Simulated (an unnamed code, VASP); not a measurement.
**Two plane-wave programs on Si**

File POSCAR:

```
Si
1.0
   -2.3713723045      2.3713723045      1.3292653899
    2.3713723045     -2.3713723045      1.3292653899
    2.3713723045      2.3713723045     -1.3292653899
Si
2
Direct
    0.2500000000      0.7500000000      0.5000000000
    0.5000000000      0.5000000000      0.0000000000
```

File INCAR.step1:

```
SYSTEM = Si
  PREC = Accurate
  ENCUT = 520
  ISMEAR = -1
  SIGMA = 0.08
  LREAL = .FALSE.
  LASPH = .TRUE.
  NELM = 100
  NBANDS = 11
  GGA = PE
  ALGO = Normal
  EDIFF = 1E-4
  LWAVE = .TRUE.
  LCHARG = .FALSE.
```

INCAR.step2

```
SYSTEM = Si
  PREC = Accurate
  ENCUT = 520
  EDIFF = 1E-8
  ISMEAR = -1
  SIGMA = 0.08
  LREAL = .FALSE.
  LASPH = .TRUE.
  NELM = 100
  ALGO = Normal
  ISIF = 2
  LWAVE = .FALSE.
  LCHARG = .FALSE.
  METAGGA = R2SCAN
  LMIXTAU = .TRUE.
  LEFG = .TRUE.
  NBANDS = 11
  ISTART = 1
```

Contents of KPOINTS:

```
Automatic mesh
0
G
  16 16 16
  0 0 0
```

Input for the unnamed code:

```yaml
crystal:
  lattice:
    - [-2.3713723045, 2.3713723045, 1.3292653899]
    - [2.3713723045, -2.3713723045, 1.3292653899]
    - [2.3713723045, 2.3713723045, -1.3292653899]
  atoms:
    - { symbol: Si, position: [0.25, 0.75, 0.5] }
    - { symbol: Si, position: [0.5, 0.5, 0.0] }
kpoints:
  mp_grid: { grid: [16, 16, 16] }
  band_path:
    path:
      - [0.0, 0.0, 0.0]
      - [0.0, 0.0, 0.5]
      - [-0.5, 0.5, 0.5]
      - [0.0, 0.0, 0.0]
      - [0.3285532063, 0.3285532063, -0.3285532063]
      - [-0.3285532063, 0.6714467937, 0.3285532063]
      - [-0.5, 0.5, 0.5]
      - [0.0, 0.0, 0.5]
      - [0.25, 0.25, 0.25]
    npoints: 14
scf:
  occupations: { method: fermi_dirac, width: 0.08 }
hamiltonian:
  xc: r2scan
  pseudopotentials: { kind: paw }
output:
  forces: true
  stress: true
  eigenvalues: true
  efg: { contact_densities: true }
  populations: true
  bader: true
  dos: { projected: true, de: 0.2, e_range: [-14, 8] }
  write_density: true
  write_potential: true
  elf: true
  volumetric_format: npy
```

Alike in both runs: task electric field gradients; functional r2SCAN; k mesh 16 × 16 × 16; occupations fermi-dirac, width 0.08 eV; no spin polarisation.

|  | VASP | unnamed code |
| --- | --- | --- |
| version | VASP 6.6.1 | unnamed code |
| potentials or method | VASP PAW PBE potentials, release 64 (Si) | PAW with the unnamed code's default frozen-core files, scalar-relativistic |
| plane-wave cutoff (eV) | 520 | 500 |
| valence electrons in the cell | 8 | 8 |

The unnamed code gave:

* pressure (GPa): 2.5
* traceless stress, the component that is largest in VASP (GPa): -0.48
* size of Vzz on the site where it differs most (V/Å²): 20.4

Which values does VASP return?

Pressure (GPa): 2.4; traceless stress, the component that is largest in VASP (GPa): -0.38; size of Vzz on the site where it differs most (V/Å²): 20.6.

VASP's potentials were made for PBE, not for r2SCAN.

Run times:

|  | unnamed code | VASP |
| --- | --- | --- |
| wall time | 49 s | not given |
| run on | 1 thread | 1 core |
| processor | Intel Xeon Platinum 8259CL (Skylake/Cascade Lake) | Intel Xeon 6975P-C (Granite Rapids) |
| launch command | `dft run input.yaml --threads 1 --pin off --max-ram 2048MiB --backend cpu --events-out ev --progress --plain --runs-dir out` | `mpirun -np 1 vasp_std > vasp.out` |

Each time is that of a single run on a host shared with other jobs, which can slow it. A time includes anything else that the run computed. The unnamed code was a development build. These times show the scale of the cost.
